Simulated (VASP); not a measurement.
# Be3ZnSe4: single point with PBE

Crystal: Be3ZnSe4.

```xyz
8
Lattice="5.3229 0.0017 0.0018 0.0016 5.3204 -0.0013 -2.6604 -2.6625 5.3003" Properties=species:S:1:pos:R:3 pbc="T T T"
Be    0.0022    0.0005    5.3012
Be    0.0010    2.6558    2.6486
Be    2.6628   -0.0027    2.6507
Zn    0.0005    0.0024   -0.0012
Se   -1.2389   -1.2413    3.9065
Se    1.2455    1.2408    3.9059
Se    3.9016    1.4202    1.3960
Se    1.4196    3.9016    1.3953
```

```
Program                : VASP 6.6.1
Task                   : single point
Functional             : PBE
Potentials or basis    : VASP PAW PBE potentials, release 64 (Be, Zn, Se)
Cutoff                 : 520 eV
k mesh                 : 4 × 4 × 4
Occupations            : gaussian, width 0.1 eV
Spin                   : no spin polarisation
Dipole correction      : no
Further INCAR settings : ALGO = Normal; EDIFF = 1e-06; NBANDS = 31
```

- Pressure: 0.2 GPa
- Largest force: 0.022 eV/Å
- Band gap on the k mesh: 2.72 eV

Forces in eV/Å, atoms in the order of the input:
```
Be   0.000  0.001 -0.004
Be   0.003  0.014  0.009
Be  -0.001  0.008  0.005
Zn   0.001 -0.005  0.005
Se  -0.008 -0.013 -0.016
Se  -0.006  0.001 -0.003
Se   0.015 -0.011  0.007
Se  -0.004  0.004 -0.002
```

Levels at points of the mesh, in eV from the valence-band top:
```
           k point  band 17  band 18  band 19  band 20  band 21  band 22  band 23  band 24  band 25  band 26
(0.00, 0.00, 0.00)    -2.39    -2.38    -0.11    -0.01     0.00     2.72     3.08     3.87     5.08     5.08
(0.50, 0.00, 0.00)    -2.27    -2.15    -1.49    -1.07    -1.01     4.52     4.81     4.88     5.10     5.65
(0.00, 0.50, 0.00)    -2.26    -2.15    -1.49    -1.07    -1.02     4.52     4.81     4.88     5.12     5.64
(0.50, 0.50, 0.00)    -1.25    -1.17    -0.99    -0.68    -0.68     3.30     3.84     4.62     5.13     5.72
(0.00, 0.00, 0.50)    -2.07    -1.86    -1.85    -1.11    -1.11     2.79     2.80     3.31     3.53     4.20
(0.50, 0.00, 0.50)    -2.26    -2.15    -1.49    -1.07    -1.02     4.52     4.81     4.88     5.12     5.64
(0.00, 0.50, 0.50)    -2.27    -2.15    -1.49    -1.07    -1.01     4.52     4.81     4.88     5.11     5.65
(0.50, 0.50, 0.50)    -1.25    -1.17    -0.99    -0.68    -0.67     3.29     3.83     4.63     5.14     5.71
```

It took 78 s on 1 thread of AMD EPYC 9R45 96-Core Processor (Zen 5) (shared host), peak memory 0.32 GiB.

A k mesh can miss the band edges.
